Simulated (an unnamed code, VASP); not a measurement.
This is a calculation of Li2O for the unnamed code.

The input input.yaml:

```yaml
crystal:
  lattice:
    - [0.0, 2.3268543819, 2.3268543819]
    - [2.3268543819, 0.0, 2.3268543819]
    - [2.3268543819, 2.3268543819, 0.0]
  atoms:
    - { symbol: O, position: [0.0, 0.0, 0.0] }
    - { symbol: Li, position: [0.25, 0.25, 0.25] }
    - { symbol: Li, position: [0.75, 0.75, 0.75] }
hamiltonian:
  xc: pbe
  pseudopotentials: { kind: paw }
kpoints:
  mp_grid: { grid: [10, 10, 10] }
scf:
  occupations: { method: gaussian, width: 0.019 }
output:
  forces: true
  stress: true
  eigenvalues: true
```

Potentials or basis: unnamed-code PAW.

The run is started by

```bash
$ dft run input.yaml --threads 2 --pin off --max-ram 5632MiB --backend cpu --events-out ev --progress --plain --runs-dir out
```

Q: Translate it to VASP 6.6.1. Potentials there: VASP PAW PBE potentials, release 64 (O, Li_sv).

A: As run (the cutoff follows the program's own potentials):

File INCAR:

```
PREC     = Accurate       # precision mode
ENCUT    = 750            # plane-wave cutoff, eV
EDIFF    = 1E-6           # SCF threshold, eV
ISMEAR   = 0              # smearing method
SIGMA    = 0.019000000000000003 # smearing width, eV
LREAL    = F              # projectors in reciprocal space
LASPH    = T              # aspherical terms in the spheres
NELM     = 120            # most SCF steps
ALGO     = Normal         # electronic algorithm
ISIF     = 2              # what is computed and relaxed
LWAVE    = F              # write WAVECAR
LCHARG   = T              # write CHGCAR
GGA      = PE             # functional
LELF     = T              # ELF
LVHAR    = T            
NBANDS   = 13             # bands
GGA_COMPAT= F
```

KPOINTS

```
Automatic mesh
0
Gamma
  10 10 10
```

POSCAR

```
Li2O
1.0
    0.0000000000      2.3268543819      2.3268543819
    2.3268543819      0.0000000000      2.3268543819
    2.3268543819      2.3268543819      0.0000000000
O Li
1 2
Direct
    0.0000000000      0.0000000000      0.0000000000
    0.2500000000      0.2500000000      0.2500000000
    0.7500000000      0.7500000000      0.7500000000
```

Potentials or basis: VASP PAW PBE potentials, release 64 (O, Li_sv).

Run with:

```console
$ cat potpaw_PBE.64/O/POTCAR potpaw_PBE.64/Li_sv/POTCAR > POTCAR
$ mpirun -np 1 vasp_std > vasp.out
```

Both were run:

|  | VASP | unnamed code | unnamed code less VASP |
| --- | --- | --- | --- |
| gap on the k mesh at the Fermi level (eV) | 4.94 | 4.95 | +0.012 |
| least direct gap on the mesh (eV) | 5.11 | 5.11 | -0.001 |
| pressure (GPa) | -1.7 | -1.4 | +0.35 |

Time and hardware:

- unnamed code: 0.29 s of wall time on 2 threads of an Intel Xeon 6975P-C (Granite Rapids), started by `dft run input.yaml --threads 2 --pin off --max-ram 5632MiB --backend cpu --events-out ev --progress --plain --runs-dir out`.

Each run was timed once on a shared host, so it is rough. A time includes anything else that the run computed. The unnamed code was a development build. These times show the scale of the cost.
